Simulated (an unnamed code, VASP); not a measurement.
# ZrBr5 in VASP and in the unnamed code

```xyz
6
Lattice="5.4930 0.0000 0.0000 -2.7465 4.7571 0.0000 0.0000 0.0000 7.9504" Properties=species:S:1:pos:R:3 pbc="T T T"
Zr    0.0000    0.0000    0.0000
Br    2.7465    0.0000    3.9752
Br    1.3732    2.3785    3.9752
Br   -1.3732    2.3785    3.9752
Br    0.0000    3.1714    0.0000
Br    2.7465    1.5857    0.0000
```

Change from the starting cell: species swapped into the NdCo5 type (P6/mmm, No. 191).

Alike in both runs: functional PBE; k mesh 6 × 6 × 8; occupations gaussian, width 0.1 eV; collinear spin.

The unnamed code relaxed the structure, and its values are those at the end. VASP's run is a single point on that final structure, the one shown.

|  | VASP | unnamed code |
| --- | --- | --- |
| version | VASP 6.6.1 | unnamed code |
| potentials or method | VASP PAW PBE potentials, release 64 (Zr_sv, Br) | scalar-relativistic, plane waves, PAW |
| plane-wave cutoff (eV) | 520 | 420 |
| valence electrons in the cell | 47 | 47 |

```csv
,VASP,unnamed code,unnamed code less VASP
gap on the k mesh at the Fermi level (eV),none,none,-
pressure (GPa),-0.4,0.0,+0.39
net moment per atom (μB),0.30,0.29,-0.007
size of the moment on the site where the two differ most (μB),1.23,1.32,+0.088
```

Site moments also hang on the region over which each program counts them. A gap of «none» marks a metal or a gap that the smearing closes. With one functional, cell and mesh, what is left measures potentials, basis and numerics.

Time and hardware:

|  | VASP | unnamed code |
| --- | --- | --- |
| wall time | not given | 7.9 min |
| run on | 1 core | 1 thread |
| processor | virtual AMD Turin | Intel Xeon Platinum 8488C (Sapphire Rapids) |
| launch command | `mpirun -np 1 vasp_std > vasp.out` | `dft run input.yaml --threads 1 --pin off --max-ram 2560MiB --backend cpu --events-out ev --progress --plain --runs-dir out` |

Each run was timed once on a shared host, so it is rough. The unnamed code's time covers its whole relaxation, of 19 steps. The unnamed code was a development build.
